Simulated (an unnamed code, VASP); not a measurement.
# Two plane-wave programs on TePb

```xyz
2
Lattice="0.0000 3.0854 3.0854 3.0854 0.0000 3.0854 3.0854 3.0854 0.0000" Properties=species:S:1:pos:R:3 pbc="T T T"
Pb    0.0000    0.0000    0.0000
Te    3.0854    3.0854    3.0854
```

Alike in both runs: task relaxation of cell and atoms; functional PBE; k mesh 9 × 9 × 9; occupations fermi-dirac, width 0.03 eV; no spin polarisation.

|  | VASP | unnamed code |
| --- | --- | --- |
| version | VASP 6.6.1 | unnamed code |
| potentials or method | VASP PAW PBE potentials, release 64 (Pb_d, Te) | PAW with the unnamed code's default frozen-core files, scalar-relativistic |
| plane-wave cutoff (eV) | 600 | 420 |
| valence electrons in the cell | 20 | 30 |

The unnamed code gave:

| Quantity | Value |
| --- | --- |
| relaxed volume (Å³/atom) | 35.40 |
| relaxed length of the cell vector where the two differ most in proportion (Å) | 4.644 |

Question: Estimate VASP's values.

Answer: Relaxed volume (Å³/atom): 35.39; relaxed length of the cell vector where the two differ most in proportion (Å): 4.643.

VASP's potentials hold 20 valence electrons a cell and the unnamed code's 30, so a difference there can come from the potentials and not from the codes.

Neither program's run includes spin-orbit coupling. Noted on VASP's run: the volume moved by over 15 %.
